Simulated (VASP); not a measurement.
# NbCu3N4 (P-43m) in VASP: single point with PBE

Aim: the single point of NbCu3N4 with PBE.

Program: VASP 6.6.1. These are calculated values, not measurements. Logs are shortened: lines on timing, memory, paths and dates and some standing lists are left out, and cuts for length are marked.

## 1. The cell of the first run

Symmetry: P-43m, No. 215, cubic system. The conventional cell has a = 4.596 Å, b = 4.596 Å, c = 4.596 Å, α = 90.00°, β = 90.00°, γ = 90.00°. Cu (site symmetry -42m) has 4 N at 1.97 Å and 2 Nb at 2.30 Å within 2.6 Å. Within 2.6 Å of Nb (site symmetry -43m) lie 4 N at 1.93 Å and 6 Cu at 2.30 Å. N (site symmetry 3m) has 1 Nb at 1.93 Å and 3 Cu at 1.97 Å within 2.6 Å.

## 2. Single point, PBE

The input, POSCAR:

```
NbCu3N4
1.0
    4.5964830000      0.0000000000      0.0000000000
    0.0000000000      4.5964830000      0.0000000000
    0.0000000000      0.0000000000      4.5964830000
Cu Nb N
3 1 4
Direct
    0.5000000000      0.0000000000      0.0000000000
    0.0000000000      0.5000000000      0.0000000000
    0.0000000000      0.0000000000      0.5000000000
    0.0000000000      0.0000000000      0.0000000000
    0.2426000000      0.2426000000      0.2426000000
    0.2426000000      0.7574000000      0.7574000000
    0.7574000000      0.7574000000      0.2426000000
    0.7574000000      0.2426000000      0.7574000000
```

The input, INCAR.step1:

```
SYSTEM = NbCu3N4
PREC = Accurate
ENCUT = 520
EDIFF = 1E-6
ISMEAR = -1
SIGMA = 0.1
LREAL = .FALSE.
LASPH = .TRUE.
NELM = 120
ALGO = Normal
ISIF = 2
LWAVE = .FALSE.
LCHARG = .TRUE.
LMAXMIX = 4
GGA = PE
NBANDS = 43
GGA_COMPAT = .FALSE.
NEDOS = 2001
LORBIT = 11
```

The input, KPOINTS.step1:

```
Automatic mesh
0
G
  7 7 7
  0 0 0
```

The input, INCAR.step2:

```
SYSTEM = NbCu3N4
PREC = Accurate
ENCUT = 520
EDIFF = 1E-6
ISMEAR = -5
SIGMA = 0.1
LREAL = .FALSE.
LASPH = .TRUE.
NELM = 120
ALGO = Normal
ISIF = 2
LWAVE = .FALSE.
LCHARG = .FALSE.
LMAXMIX = 4
GGA = PE
LORBIT = 11
NBANDS = 43
NEDOS = 2001
ICHARG = 11
GGA_COMPAT = .FALSE.
```

The input, KPOINTS.step2:

```
Automatic mesh
0
G
  11 11 11
  0 0 0
```

Potentials or basis: VASP PAW PBE potentials, release 64 (Cu, Nb_sv, N).

The run is started by

```sh
> cat potpaw_PBE.64/Cu/POTCAR potpaw_PBE.64/Nb_sv/POTCAR potpaw_PBE.64/N/POTCAR > POTCAR
> cp INCAR.step1 INCAR
> cp KPOINTS.step1 KPOINTS
> mpirun -np 1 vasp_std > vasp.out
> cp INCAR.step2 INCAR
> cp KPOINTS.step2 KPOINTS
> mpirun -np 1 vasp_std > vasp.out
```

OUTCAR:

```text
SYSTEM = NbCu3N4
   PREC = Accurate
   ENCUT = 520
   EDIFF = 1E-6
   ISMEAR = -5
   LREAL = .FALSE.
   LASPH = .TRUE.
   NELM = 120
   ISIF = 2
   GGA = PE
   LORBIT = 11
   ICHARG = 11

 ion  position               nearest neighbor table
   1  0.500  0.000  0.000-   5 1.97   6 1.97   7 1.97   8 1.97   4 2.30   4 2.30
   2  0.000  0.500  0.000-   5 1.97   6 1.97   7 1.97   8 1.97   4 2.30   4 2.30
   3  0.000  0.000  0.500-   5 1.97   6 1.97   7 1.97   8 1.97   4 2.30   4 2.30
   4  0.000  0.000  0.000-   5 1.93   6 1.93   7 1.93   8 1.93   2 2.30   3 2.30   1 2.30   3 2.30
                             2 2.30   1 2.30
   5  0.243  0.243  0.243-   4 1.93   2 1.97   3 1.97   1 1.97
   6  0.243  0.757  0.757-   4 1.93   2 1.97   3 1.97   1 1.97
   7  0.757  0.757  0.243-   4 1.93   2 1.97   3 1.97   1 1.97
   8  0.757  0.243  0.757-   4 1.93   2 1.97   3 1.97   1 1.97

  LATTYP: Found a simple cubic cell.
 ALAT       =     4.5964830000

  Lattice vectors:

 A1 = (   4.5964830000,   0.0000000000,   0.0000000000)
 A2 = (   0.0000000000,   4.5964830000,   0.0000000000)
 A3 = (   0.0000000000,   0.0000000000,   4.5964830000)

Analysis of symmetry for initial positions (statically):
=====================================================================
 Subroutine PRICEL returns:
 Original cell was already a primitive cell.

 Routine SETGRP: Setting up the symmetry group for a
 simple cubic supercell.

 Subroutine GETGRP returns: Found 24 space group operations
 (whereof 24 operations were pure point group operations)
 out of a pool of 48 trial point group operations.

The static configuration has the point symmetry T_d .

Analysis of symmetry for dynamics (positions and initial velocities):
=====================================================================
 Subroutine PRICEL returns:
 Original cell was already a primitive cell.

 Routine SETGRP: Setting up the symmetry group for a
 simple cubic supercell.

 Subroutine GETGRP returns: Found 24 space group operations
 (whereof 24 operations were pure point group operations)
 out of a pool of 48 trial point group operations.

The dynamic configuration has the point symmetry T_d .

 Subroutine INISYM returns: Found 24 space group operations
 (whereof 24 operations are pure point group operations),
 and found     1 'primitive' translations

----------------------------------------------------------------------------------------

                                     Primitive cell

  volume of cell :      97.1129

  direct lattice vectors                    reciprocal lattice vectors
     4.596483000  0.000000000  0.000000000     0.217557641  0.000000000  0.000000000
     0.000000000  4.596483000  0.000000000     0.000000000  0.217557641  0.000000000
     0.000000000  0.000000000  4.596483000     0.000000000  0.000000000  0.217557641

  length of vectors
     4.596483000  4.596483000  4.596483000     0.217557641  0.217557641  0.217557641

  position of ions in fractional coordinates (direct lattice)
     0.500000000  0.000000000  0.000000000
     0.000000000  0.500000000  0.000000000
     0.000000000  0.000000000  0.500000000
     0.000000000  0.000000000  0.000000000
     0.242600000  0.242600000  0.242600000
     0.242600000  0.757400000  0.757400000
     0.757400000  0.757400000  0.242600000
     0.757400000  0.242600000  0.757400000

  ion indices of the primitive-cell ions
   primitive index   ion index
                 1           1
                 2           2
                 3           3
                 4           4
                 5           5
                 6           6
                 7           7
                 8           8

----------------------------------------------------------------------------------------

 KPOINTS: Automatic mesh

Automatic generation of k-mesh.
 Grid dimensions read from file:
 generate k-points for:   11   11   11

 Generating k-lattice:

  Cartesian coordinates                     Fractional coordinates (reciprocal lattice)
     0.019777967  0.000000000  0.000000000     0.090909091  0.000000000  0.000000000
     0.000000000  0.019777967  0.000000000     0.000000000  0.090909091  0.000000000
     0.000000000  0.000000000  0.019777967     0.000000000  0.000000000  0.090909091

  Length of vectors
     0.019777967  0.019777967  0.019777967

  Shift w.r.t. Gamma in fractional coordinates (k-lattice)
     0.000000000  0.000000000  0.000000000

 TETIRR: Found    651 inequivalent tetrahedra from     7986

 Subroutine IBZKPT returns following result:
 ===========================================

 Found     56 irreducible k-points:

 Following reciprocal coordinates:
            Coordinates               Weight
  0.000000  0.000000  0.000000      1.000000
  0.090909  0.000000  0.000000      6.000000
  0.181818  0.000000  0.000000      6.000000
  0.272727  0.000000  0.000000      6.000000
  0.363636  0.000000  0.000000      6.000000
  0.454545  0.000000  0.000000      6.000000
[... 16 lines left out ...]
  0.181818  0.090909  0.090909     24.000000
  0.272727  0.090909  0.090909     24.000000
 [... further k-points ...]
   k-points           NKPTS =     56   k-points in BZ     NKDIM =     56   number of bands    NBANDS=     43
   number of dos      NEDOS =   2001   number of ions     NIONS =      8
   total plane-waves  NPLWV =  46656
   dimension x,y,z NGX =    36 NGY =   36 NGZ =   36
   dimension x,y,z NGXF=    72 NGYF=   72 NGZF=   72
   ions per type =               3   1   4
   NGX,Y,Z   is equivalent  to a cutoff of  13.02, 13.02, 13.02 a.u.
   NGXF,Y,Z  is equivalent  to a cutoff of  26.04, 26.04, 26.04 a.u.
 SYSTEM =  NbCu3N4
   PREC   = accura    normal or accurate (medium, high low for compatibility)
   ISTART =      0    job   : 0-new  1-cont  2-samecut
   ICHARG =     11    charge: 1-file 2-atom 10-const
   ISPIN  =      1    spin polarized calculation?
   LNONCOLLINEAR =      F non collinear calculations
   LSORBIT =      F    spin-orbit coupling
   LASPH  =      T    aspherical Exc in radial PAW
   ENCUT  =  520.0 eV  38.22 Ry    6.18 a.u.   8.55  8.55  8.55*2*pi/ulx,y,z
   NELM   =    120;   NELMIN=  2; NELMDL=  0     # of ELM steps
   EDIFF  = 0.1E-05   stopping-criterion for ELM
   LREAL  =      F    real-space projection
[... 7 lines left out ...]
   TEBEG  =    0.0;   TEEND  =   0.0 temperature during run
   PSTRESS=    0.0 pullay stress
   NELECT =      66.0000    total number of electrons
   NUPDOWN=      -1.0000    fix difference up-down
   EMIN   =  10.00;   EMAX   =-10.00  energy-range for DOS
   EFERMI =   0.00;   METHOD = LEGACY
   ISMEAR =    -5;   SIGMA  =   0.10  broadening in eV -4-tet -1-fermi 0-gaus
   EFERMI_NEDOS =   21; number of points for ismear=-14 and -15
   IALGO  =     38    algorithm
   IMIX   =      4    mixing-type and parameters
     AMIX     =   0.40;   BMIX     =  1.00
     AMIX_MAG =   1.60;   BMIX_MAG =  1.00
  volume/ion in A,a.u.               =      12.14        81.92
  Fermi-wavevector in a.u.,A,eV,Ry     =   1.439341  2.719961 28.187240  2.071704
  Thomas-Fermi vector in A             =   2.558208
   LORBIT       =     11    0 simple, 1 ext, 2 COOP (PROOUT), +10 PAW based schemes
   GGA     = PE    functional components
   LHFCALC =     F    Hartree Fock is set to
   AEXX    =    0.0000 exact exchange contribution
   IVDW    =     0    specifies the selected vdW correction
   LEPSILON=     F    determine dielectric tensor
   LRPA    =     F    only Hartree local field effects (RPA)
 non-spin polarized calculation
 Fermi weights with tetrahedron method with Bloechl corrections
  energy-cutoff  :      520.00
  volume of cell :       97.11
 maximum number of plane-waves:      2631
 NGX is ok and might be reduce to    36

 number of electron      65.9999901 magnetization

 Free energy of the ion-electron system (eV)
  ---------------------------------------------------
  ext. energy  EPLUGINS =         0.00000000
  ---------------------------------------------------
  free energy    TOTEN  =       -45.40439889 eV

  energy without entropy =      -45.40439889  energy(sigma->0) =      -45.40439889

 E-fermi :   4.7197     XC(G=0): -10.9422

 val. band max:        4.7393329051   @ k =   0.1818   0.0000   0.0000
 cond. band min:       4.7072171079   @ k =   0.2727   0.2727   0.0000
 fundamental gap:     -0.0321157972
 Fermi energy:         4.7197478202

 k-point     1 :       0.0000    0.0000    0.0000
  band No.  band energies     occupation
      1     -48.9562      2.00000
      2     -25.5976      2.00000
      3     -25.5976      2.00000
      4     -25.5976      2.00000
      5     -10.1060      2.00000
      6      -8.6368      2.00000
[... 35 lines left out ...]
     42      15.0349      0.00000
     43      15.0357      0.00000

 k-point     2 :       0.0909    0.0000    0.0000
  band No.  band energies     occupation
      1     -48.9559      2.00000
      2     -25.6026      2.00000
      3     -25.5977      2.00000
      4     -25.5977      2.00000
      5     -10.0780      2.00000
      6      -8.6585      2.00000
[... 1004 lines left out ...]
 k-point    24 :       0.2727    0.0909    0.0909
  band No.  band energies     occupation
      1     -48.9536      2.00000
      2     -25.6335      2.00000
      3     -25.6036      2.00000
      4     -25.6036      2.00000
      5      -9.8276      2.00000
      6      -8.8106      2.00000
[... 35 lines left out ...]
     42      13.7391      0.00000
     43      15.1636      0.00000

 [... further k-points ...]

------------------------ aborting loop because EDIFF is reached ----------------------------------------

  FORCE on cell =-STRESS in cart. coord.  units (eV):
  Direction    XX          YY          ZZ          XY          YZ          ZX
  --------------------------------------------------------------------------------------
  -------------------------------------------------------------------------------------
  Total       20.7313785     20.7313785     20.7313785      0.0000000      0.0000000     -0.0000000
  in kB      342.0281009    342.0281009    342.0281009      0.0000000      0.0000000     -0.0000000
  external PRESSURE =     342.0281009 kB  Pullay stress =       0.0000000 kB

 VOLUME and BASIS-vectors are now :
 -----------------------------------------------------------------------------
  energy-cutoff  :      520.00
  volume of cell :       97.11
      direct lattice vectors                 reciprocal lattice vectors
     4.596483000  0.000000000  0.000000000     0.217557641  0.000000000  0.000000000
     0.000000000  4.596483000  0.000000000     0.000000000  0.217557641  0.000000000
     0.000000000  0.000000000  4.596483000     0.000000000  0.000000000  0.217557641

 POSITION                                       TOTAL-FORCE (eV/Angst)
 -----------------------------------------------------------------------------------
      2.29824      0.00000      0.00000         0.000000      0.000000     -0.000000
      0.00000      2.29824      0.00000         0.000000      0.000000     -0.000000
      0.00000      0.00000      2.29824         0.000000      0.000000     -0.000000
      0.00000      0.00000      0.00000         0.000000      0.000000     -0.000000
      1.11511      1.11511      1.11511         0.383065      0.383065      0.383065
      1.11511      3.48138      3.48138         0.383065     -0.383065     -0.383065
      3.48138      3.48138      1.11511        -0.383065     -0.383065      0.383065
      3.48138      1.11511      3.48138        -0.383065      0.383065     -0.383065
 -----------------------------------------------------------------------------------
    total drift:                                0.000000      0.000000      0.000000

  FREE ENERGIE OF THE ION-ELECTRON SYSTEM (eV)
  ---------------------------------------------------
  free  energy   TOTEN  =       -45.4043988936 eV

  energy  without entropy=      -45.4043988936  energy(sigma->0) =      -45.40439889

 total charge

# of ion       s       p       d       tot
------------------------------------------
    1        0.498   0.579   9.132  10.209
    2        0.498   0.579   9.132  10.209
    3        0.498   0.579   9.132  10.209
    4        2.290   6.175   3.103  11.568
    5        1.298   2.334   0.000   3.632
    6        1.298   2.334   0.000   3.632
    7        1.298   2.334   0.000   3.632
    8        1.298   2.334   0.000   3.632
--------------------------------------------------
tot          8.975  17.250  30.500  56.725
```

It took 4.4 min on 1 thread of Intel Xeon (Emerald Rapids), shared host; peak memory 0.33 GiB.

Results:

```yaml
Valence_electrons_inside_the_program's_atomic_spheres: Cu 10.21; Nb 11.57; N 3.63
```

Levels at points of the mesh, in eV from the Fermi level:
```tsv
k point	band 30	band 31	band 32	band 33	band 34	band 35	band 36	band 37
(0.00, 0.00, 0.00)	-1.15	-1.15	-0.61	0.37	0.37	0.37	2.97	4.32
```
